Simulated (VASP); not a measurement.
# AcC (P-6m2) in VASP: further runs

The runs below take AcC through single point, with r2SCAN, PBE.

Everything below comes from runs of VASP 6.6.1. Logs are shortened: lines on timing, memory, paths and dates and some standing lists are left out, and cuts for length are marked.

### Step 1. The cell of the first run

It takes space group P-6m2 (No. 187, hexagonal). Conventional cell: a = 3.835 Å, b = 3.835 Å, c = 3.430 Å, α = 90.00°, β = 90.00°, γ = 120.00°. Within 3.9 Å of Ac (site symmetry -6m2) lie 6 C at 2.80 Å and 8 Ac at 3.43 to 3.83 Å. C (site symmetry -6m2) has 6 Ac at 2.80 Å and 8 C at 3.43 to 3.83 Å within 3.9 Å.

### Step 2. Single point, r2SCAN

File POSCAR:

```
AcC
1.0
    3.8345704617     -0.0000000001      0.0000000000
   -1.9172852307      3.3208354325      0.0000000000
    0.0000000000      0.0000000000      3.4304770947
Ac C
1 1
Direct
    0.0000000000      0.0000000000      0.0000000000
    0.6666666667      0.3333333333      0.5000000000
```

File INCAR.step1:

```
PREC = Accurate
ENCUT = 520
ISMEAR = 0
SIGMA = 0.05
LREAL = False
LASPH = True
NELM = 100
NBANDS = 14
GGA = PE
ALGO = Normal
EDIFF = 1E-4
LWAVE = True
LCHARG = False
```

File INCAR.step2:

```
PREC = Accurate
ENCUT = 520
EDIFF = 1E-6
ISMEAR = 0
SIGMA = 0.05
LREAL = False
LASPH = True
NELM = 100
ALGO = Normal
ISIF = 2
LWAVE = False
LCHARG = False
METAGGA = R2SCAN
LMIXTAU = True
NBANDS = 14
ISTART = 1
```

File KPOINTS:

```
Automatic mesh
0
Gamma
  10 10 10
```

Potentials or basis: VASP PAW PBE potentials, release 64 (Ac, C).

The run is started by

```console
> cat potpaw_PBE.64/Ac/POTCAR potpaw_PBE.64/C/POTCAR > POTCAR
> cp INCAR.step1 INCAR
> mpirun -np 1 vasp_std > vasp.out
> cp INCAR.step2 INCAR
> mpirun -np 1 vasp_std > vasp.out
```

OUTCAR:

```text
PREC = Accurate
   ENCUT = 520
   EDIFF = 1E-6
   ISMEAR = 0
   LREAL = False
   LASPH = True
   NELM = 100
   ISIF = 2
   METAGGA = R2SCAN
   ISTART = 1

 ion  position               nearest neighbor table
   1  0.000  0.000  0.000-   2 2.80   2 2.80   2 2.80   2 2.80   2 2.80   2 2.80
   2  0.667  0.333  0.500-   1 2.80   1 2.80   1 2.80   1 2.80   1 2.80   1 2.80

  LATTYP: Found a hexagonal cell.
 ALAT       =     3.8345704617
 C/A-ratio  =     0.8946183488

  Lattice vectors:

 A1 = (   3.8345704617,  -0.0000000001,   0.0000000000)
 A2 = (  -1.9172852307,   3.3208354325,   0.0000000000)
 A3 = (   0.0000000000,   0.0000000000,   3.4304770947)

Analysis of symmetry for initial positions (statically):
=====================================================================
 Subroutine PRICEL returns:
 Original cell was already a primitive cell.

 Routine SETGRP: Setting up the symmetry group for a
 hexagonal supercell.

 Subroutine GETGRP returns: Found 12 space group operations
 (whereof 12 operations were pure point group operations)
 out of a pool of 24 trial point group operations.

The static configuration has the point symmetry D_3h.

Analysis of symmetry for dynamics (positions and initial velocities):
=====================================================================
 Subroutine PRICEL returns:
 Original cell was already a primitive cell.

 Routine SETGRP: Setting up the symmetry group for a
 hexagonal supercell.

 Subroutine GETGRP returns: Found 12 space group operations
 (whereof 12 operations were pure point group operations)
 out of a pool of 24 trial point group operations.

The dynamic configuration has the point symmetry D_3h.

 Subroutine INISYM returns: Found 12 space group operations
 (whereof 12 operations are pure point group operations),
 and found     1 'primitive' translations

----------------------------------------------------------------------------------------

                                     Primitive cell

  volume of cell :      43.6836

  direct lattice vectors                    reciprocal lattice vectors
     3.834570462 -0.000000000  0.000000000     0.260785402  0.150564522  0.000000000
    -1.917285231  3.320835433  0.000000000     0.000000000  0.301129044  0.000000000
     0.000000000  0.000000000  3.430477095     0.000000000  0.000000000  0.291504643

  length of vectors
[... 86 lines left out ...]
   IBRION =     -1    ionic relax: 0-MD 1-quasi-New 2-CG
   NFREE  =      0    steps in history (QN), initial steepest desc. (CG)
   ISIF   =      2    stress and relaxation
   ISYM   =      2    0-nonsym 1-usesym 2-fastsym
   POTIM  = 0.5000    time-step for ionic-motion
   TEBEG  =    0.0;   TEEND  =   0.0 temperature during run
   PSTRESS=    0.0 pullay stress
   NELECT =      15.0000    total number of electrons
   NUPDOWN=      -1.0000    fix difference up-down
   EMIN   =  10.00;   EMAX   =-10.00  energy-range for DOS
   EFERMI =   0.00;   METHOD = LEGACY
   ISMEAR =     0;   SIGMA  =   0.05  broadening in eV -4-tet -1-fermi 0-gaus
   EFERMI_NEDOS =   21; number of points for ismear=-14 and -15
   IALGO  =     38    algorithm
   IMIX   =      4    mixing-type and parameters
     AMIX     =   0.40;   BMIX     =  1.00
     AMIX_MAG =   1.60;   BMIX_MAG =  1.00
  volume/ion in A,a.u.               =      21.84       147.40
  Fermi-wavevector in a.u.,A,eV,Ry     =   1.146390  2.166363 17.880913  1.314210
  Thomas-Fermi vector in A             =   2.283075
   LORBIT       =      0    0 simple, 1 ext, 2 COOP (PROOUT), +10 PAW based schemes
   METAGGA = R2SCAN    functional components
   LHFCALC =     F    Hartree Fock is set to
   AEXX    =    0.0000 exact exchange contribution
   IVDW    =     0    specifies the selected vdW correction
   LEPSILON=     F    determine dielectric tensor
   LRPA    =     F    only Hartree local field effects (RPA)
 non-spin polarized calculation
 Gauss-broadening in eV      SIGMA  =   0.05
  energy-cutoff  :      520.00
  volume of cell :       43.68
 maximum number of plane-waves:      1195
 NGX is ok and might be reduce to    30
   NGX = 15   NGY = 15   NGZ = 13

 number of electron      15.0000000 magnetization

 Free energy of the ion-electron system (eV)
  ---------------------------------------------------
  ext. energy  EPLUGINS =         0.00000000
  ---------------------------------------------------
  free energy    TOTEN  =       -77.32361396 eV

  energy without entropy =      -77.31835511  energy(sigma->0) =      -77.32098454

 E-fermi :   6.6028     XC(G=0): -11.1115

 val. band max:        6.5971819490   @ k =   0.3000   0.1000   0.0000
 cond. band min:       6.6110208642   @ k =   0.4000   0.1000   0.4000
 fundamental gap:      0.0138389152
 Fermi energy:         6.6028306959

 k-point     1 :       0.0000    0.0000    0.0000
  band No.  band energies     occupation
      1     -28.5969      2.00000
      2      -7.4232      2.00000
      3      -7.4232      2.00000
      4      -7.0724      2.00000
      5      -3.2216      2.00000
      6       5.7875      2.00000
      7       5.7875      2.00000
      8       7.0020      0.00000
      9       7.8313      0.00000
     10       9.0449      0.00000
     11      12.1079      0.00000
     12      12.1079      0.00000
     13      13.6628      0.00000
     14      13.6628      0.00000
[... 377 lines left out ...]
      1     -28.4566      2.00000
      2      -9.2257      2.00000
      3      -7.9144      2.00000
      4      -7.0926      2.00000
      5      -1.4374      2.00000
      6       4.5063      2.00000
      7       6.3062      2.00000
      8       6.7506      0.00003
      9       8.2311      0.00000
     10      11.2278      0.00000
     11      12.1708      0.00000
     12      12.6350      0.00000
     13      13.1540      0.00000
     14      14.0823      0.00000

 [... further k-points ...]
[... 5 lines left out ...]
  --------------------------------------------------------------------------------------
  -------------------------------------------------------------------------------------
  Total        0.0253758      0.0253758     -0.0087358      0.0000000     -0.0000000     -0.0000000
  in kB        0.9307048      0.9307048     -0.3204014      0.0000000     -0.0000000     -0.0000000
  external PRESSURE =       0.5136694 kB  Pullay stress =       0.0000000 kB

 VOLUME and BASIS-vectors are now :
 -----------------------------------------------------------------------------
  energy-cutoff  :      520.00
  volume of cell :       43.68
      direct lattice vectors                 reciprocal lattice vectors
     3.834570462 -0.000000000  0.000000000     0.260785402  0.150564522  0.000000000
    -1.917285231  3.320835433  0.000000000     0.000000000  0.301129044  0.000000000
     0.000000000  0.000000000  3.430477095     0.000000000  0.000000000  0.291504643

 POSITION                                       TOTAL-FORCE (eV/Angst)
 -----------------------------------------------------------------------------------
      0.00000      0.00000      0.00000         0.000000      0.000000      0.000000
      1.91729      1.10695      1.71524        -0.000000      0.000000      0.000000
 -----------------------------------------------------------------------------------
    total drift:                                0.000000     -0.000000      0.000000

  FREE ENERGIE OF THE ION-ELECTRON SYSTEM (eV)
  ---------------------------------------------------
  free  energy   TOTEN  =       -77.3236139621 eV

  energy  without entropy=      -77.3183551102  energy(sigma->0) =      -77.32098454
```

OUTCAR.step1:

```text
PREC = Accurate
   ENCUT = 520
   ISMEAR = 0
   LREAL = False
   LASPH = True
[... 631 lines left out ...]
      0.00000      0.00000      0.00000        -0.000000      0.000000      0.000000
      1.91729      1.10695      1.71524         0.000000     -0.000000      0.000000
 -----------------------------------------------------------------------------------
    total drift:                               -0.000000      0.000000      0.000000

  FREE ENERGIE OF THE ION-ELECTRON SYSTEM (eV)
  ---------------------------------------------------
  free  energy   TOTEN  =       -11.7890430426 eV

  energy  without entropy=      -11.7838047538  energy(sigma->0) =      -11.78642390
```

OSZICAR.step1:

```text
N       E                     dE             d eps       ncg     rms          rms(c)
DAV:   1     0.117994857756E+03    0.11799E+03   -0.57929E+03  2352   0.952E+02
DAV:   2    -0.173063573834E+01   -0.11973E+03   -0.11368E+03  2592   0.241E+02
DAV:   3    -0.128520274198E+02   -0.11121E+02   -0.10682E+02  4000   0.761E+01
DAV:   4    -0.132973392713E+02   -0.44531E+00   -0.43695E+00  3550   0.150E+01
DAV:   5    -0.133164745040E+02   -0.19135E-01   -0.19127E-01  3916   0.242E+00    0.144E+01
DAV:   6    -0.117568503625E+02    0.15596E+01   -0.62635E+00  3480   0.120E+01    0.106E+01
DAV:   7    -0.118034452290E+02   -0.46595E-01   -0.83003E-01  3684   0.580E+00    0.614E+00
DAV:   8    -0.118044517418E+02   -0.10065E-02   -0.21233E-01  3750   0.233E+00    0.735E-01
DAV:   9    -0.117885175123E+02    0.15934E-01   -0.79793E-02  3936   0.129E+00    0.169E-01
DAV:  10    -0.117889814296E+02   -0.46392E-03   -0.34083E-03  3000   0.375E-01    0.984E-02
DAV:  11    -0.117890430426E+02   -0.61613E-04   -0.20072E-04  3286   0.101E-01
   1 F= -.11789043E+02 E0= -.11786424E+02  d E =-.523829E-02
```

Run time: 98 s. Hardware: 1 thread of Intel Xeon 6975P-C (Granite Rapids), shared host; peak memory 0.22 GiB.

What came out:

| Item | Value |
| --- | --- |
| Free energy | -77.3236 eV |
| Pressure | 0.1 GPa |
| Band gap on the k mesh | zero (an odd number of electrons rules out a gap without spin polarisation) |

Levels at points of the mesh, in eV from the Fermi level:
```tsv
k point	band 4	band 5	band 6	band 7	band 8	band 9	band 10	band 11	band 12	band 13
(0.00, 0.00, 0.00)	-13.68	-9.82	-0.82	-0.82	0.40	1.23	2.44	5.51	5.51	7.06
(0.50, 0.00, 0.00)	-13.41	-8.09	-2.12	-0.24	0.52	0.89	5.09	5.97	6.18	6.19
(0.00, 0.00, 0.50)	-13.70	-7.22	-3.09	-0.57	-0.57	3.55	3.78	3.78	4.63	4.63
(0.50, 0.00, 0.50)	-14.04	-9.12	-1.80	-1.53	-1.01	4.03	5.59	6.32	6.52	6.95
```

Caveat: the PAW data sets were made with another functional, which shifts forces and pressure a little; spin-orbit coupling is left out, which moves the levels of the heavy elements; an odd number of electrons without spin polarisation forces a metal; a magnetic or distorted state may lie lower.

### Step 3. Single point, PBE

This run uses another cell than the first one, of 25.20 Å³/atom.

File INCAR:

```
SYSTEM = AcC
PREC = Accurate ; ENCUT = 520
EDIFF = 1E-6 ; ISMEAR = 0
SIGMA = 0.05 ; LREAL = .False.
LASPH = .True. ; NELM = 100
ALGO = Normal ; ISIF = 2
LWAVE = .False. ; LCHARG = .False.
GGA = PE ; NBANDS = 14
```

File KPOINTS:

```
Automatic mesh
0
Gamma
  6 6 6
  0 0 0
```

File POSCAR:

```
AcC
1.0
    3.9067463986      0.0000000000      0.0000000000
   -1.9533731992      3.3833416273      0.0000000000
    0.0000000000      0.0000000000      3.8127909286
Ac C
1 1
Direct
    0.0000000000      0.0000000000      0.0000000000
    0.6666666667      0.3333333333      0.5000000000
```

Potentials or basis: VASP PAW PBE potentials, release 64 (Ac, C).

The run is started by

```console
> cat potpaw_PBE.64/Ac/POTCAR potpaw_PBE.64/C/POTCAR > POTCAR
> mpirun -np 1 vasp_std > vasp.out
```

OUTCAR:

```text
SYSTEM = AcC
   PREC = Accurate
   ENCUT = 520
   EDIFF = 1E-6
   ISMEAR = 0
   LREAL = .False.
   LASPH = .True.
   NELM = 100
   ISIF = 2
   GGA = PE

 ion  position               nearest neighbor table
   1  0.000  0.000  0.000-
   2  0.667  0.333  0.500-

  LATTYP: Found a hexagonal cell.
 ALAT       =     3.9067463986
 C/A-ratio  =     0.9759504558

  Lattice vectors:

 A1 = (   3.9067463986,   0.0000000000,   0.0000000000)
 A2 = (  -1.9533731992,   3.3833416273,   0.0000000000)
 A3 = (   0.0000000000,   0.0000000000,   3.8127909286)

Analysis of symmetry for initial positions (statically):
=====================================================================
 Subroutine PRICEL returns:
 Original cell was already a primitive cell.

 Routine SETGRP: Setting up the symmetry group for a
 hexagonal supercell.

 Subroutine GETGRP returns: Found 12 space group operations
 (whereof 12 operations were pure point group operations)
 out of a pool of 24 trial point group operations.

The static configuration has the point symmetry D_3h.

Analysis of symmetry for dynamics (positions and initial velocities):
=====================================================================
 Subroutine PRICEL returns:
 Original cell was already a primitive cell.

 Routine SETGRP: Setting up the symmetry group for a
 hexagonal supercell.

 Subroutine GETGRP returns: Found 12 space group operations
 (whereof 12 operations were pure point group operations)
 out of a pool of 24 trial point group operations.

The dynamic configuration has the point symmetry D_3h.

 Subroutine INISYM returns: Found 12 space group operations
 (whereof 12 operations are pure point group operations),
 and found     1 'primitive' translations

----------------------------------------------------------------------------------------

                                     Primitive cell

  volume of cell :      50.3969

  direct lattice vectors                    reciprocal lattice vectors
     3.906746399  0.000000000  0.000000000     0.255967472  0.147782889  0.000000000
[... 119 lines left out ...]
  energy-cutoff  :      520.00
  volume of cell :       50.40
 maximum number of plane-waves:      1380
 NGX is ok and might be reduce to    30
   NGX = 15   NGY = 15   NGZ = 15

 number of electron      15.0000000 magnetization

 Free energy of the ion-electron system (eV)
  ---------------------------------------------------
  ext. energy  EPLUGINS =         0.00000000
  ---------------------------------------------------
  free energy    TOTEN  =       -11.51288372 eV

  energy without entropy =      -11.50887159  energy(sigma->0) =      -11.51087765

 E-fermi :   5.4229     XC(G=0):  -9.8942

 val. band max:        5.4216616150   @ k =   0.0000   0.0000   0.0000
 cond. band min:       5.4435313492   @ k =   0.0000   0.0000   0.5000
 fundamental gap:      0.0218697343
 Fermi energy:         5.4228869125

 k-point     1 :       0.0000    0.0000    0.0000
  band No.  band energies     occupation
      1     -29.1633      2.00000
      2      -8.4771      2.00000
      3      -8.4146      2.00000
      4      -8.4146      2.00000
      5      -3.4709      2.00000
      6       5.1554      2.00000
      7       5.1554      2.00000
      8       5.4217      1.02765
      9       6.1782      0.00000
     10       7.4962      0.00000
     11      10.0466      0.00000
     12      10.0466      0.00000
     13      11.0787      0.00000
     14      11.4103      0.00000
[... 377 lines left out ...]
      1     -29.0468      2.00000
      2      -9.4511      2.00000
      3      -9.2467      2.00000
      4      -8.5116      2.00000
      5      -2.4476      2.00000
      6       3.7782      2.00000
      7       4.7562      2.00000
      8       4.7585      2.00000
      9       7.3575      0.00000
     10       9.5680      0.00000
     11      10.1468      0.00000
     12      11.0758      0.00000
     13      11.3159      0.00000
     14      11.3179      0.00000

 [... further k-points ...]

------------------------ aborting loop because EDIFF is reached ----------------------------------------

  FORCE on cell =-STRESS in cart. coord.  units (eV):
  Direction    XX          YY          ZZ          XY          YZ          ZX
  --------------------------------------------------------------------------------------
  -------------------------------------------------------------------------------------
  Total       -1.5890845     -1.5890845     -4.9050245     -0.0000000     -0.0000000      0.0000000
  in kB      -50.5188550    -50.5188550   -155.9364697     -0.0000000     -0.0000000      0.0000000
  external PRESSURE =     -85.6580599 kB  Pullay stress =       0.0000000 kB

 VOLUME and BASIS-vectors are now :
 -----------------------------------------------------------------------------
  energy-cutoff  :      520.00
  volume of cell :       50.40
      direct lattice vectors                 reciprocal lattice vectors
     3.906746399  0.000000000  0.000000000     0.255967472  0.147782889  0.000000000
    -1.953373199  3.383341627  0.000000000     0.000000000  0.295565778  0.000000000
     0.000000000  0.000000000  3.812790929     0.000000000  0.000000000  0.262275068

 POSITION                                       TOTAL-FORCE (eV/Angst)
 -----------------------------------------------------------------------------------
      0.00000      0.00000      0.00000         0.000000      0.000000      0.000000
      1.95337      1.12778      1.90640        -0.000000      0.000000      0.000000
 -----------------------------------------------------------------------------------
    total drift:                               -0.000000      0.000000      0.000000

  FREE ENERGIE OF THE ION-ELECTRON SYSTEM (eV)
  ---------------------------------------------------
  free  energy   TOTEN  =       -11.5128837202 eV

  energy  without entropy=      -11.5088715874  energy(sigma->0) =      -11.51087765
```

OSZICAR:

```text
N       E                     dE             d eps       ncg     rms          rms(c)
DAV:   1     0.124244411156E+03    0.12424E+03   -0.57630E+03   784   0.937E+02
DAV:   2     0.181597247632E-01   -0.12423E+03   -0.11815E+03   856   0.234E+02
DAV:   3    -0.124638125912E+02   -0.12482E+02   -0.12033E+02  1376   0.785E+01
DAV:   4    -0.129081939965E+02   -0.44438E+00   -0.43614E+00  1248   0.145E+01
DAV:   5    -0.129266131409E+02   -0.18419E-01   -0.18409E-01  1312   0.239E+00    0.113E+01
DAV:   6    -0.114787577583E+02    0.14479E+01   -0.58920E+00  1112   0.110E+01    0.865E+00
DAV:   7    -0.115313384766E+02   -0.52581E-01   -0.10471E+00  1252   0.653E+00    0.526E+00
DAV:   8    -0.115389238664E+02   -0.75854E-02   -0.29252E-01  1216   0.253E+00    0.860E-01
DAV:   9    -0.115120353279E+02    0.26889E-01   -0.12615E-01  1286   0.155E+00    0.175E-01
DAV:  10    -0.115127579630E+02   -0.72264E-03   -0.69738E-03  1034   0.510E-01    0.926E-02
DAV:  11    -0.115128857296E+02   -0.12777E-03   -0.53825E-04  1302   0.143E-01    0.271E-02
DAV:  12    -0.115128885370E+02   -0.28075E-05   -0.35309E-05  1132   0.328E-02    0.198E-02
DAV:  13    -0.115128836746E+02    0.48625E-05   -0.53677E-05  1308   0.389E-02    0.585E-03
DAV:  14    -0.115128837202E+02   -0.45659E-07   -0.26513E-06  1004   0.123E-02
   1 F= -.11512884E+02 E0= -.11510878E+02  d E =-.401213E-02
```

Run time: 12 s. Hardware: 1 thread of Intel Xeon 6975P-C (Granite Rapids), shared host; peak memory 0.18 GiB.

What came out:

```yaml
Free_energy: -11.5129 eV
Pressure: -8.6 GPa
Band_gap_on_the_k_mesh: zero (an odd number of electrons rules out a gap without spin polarisation)
```

Caveat: the stress differs along the axes, from -16 to -5 GPa; spin-orbit coupling is left out, which moves the levels of the heavy elements; an odd number of electrons without spin polarisation forces a metal; a magnetic or distorted state may lie lower.

[end of part 1 of 2]

The gap in the log of VASP goes by the Fermi energy; the results here count the filled bands.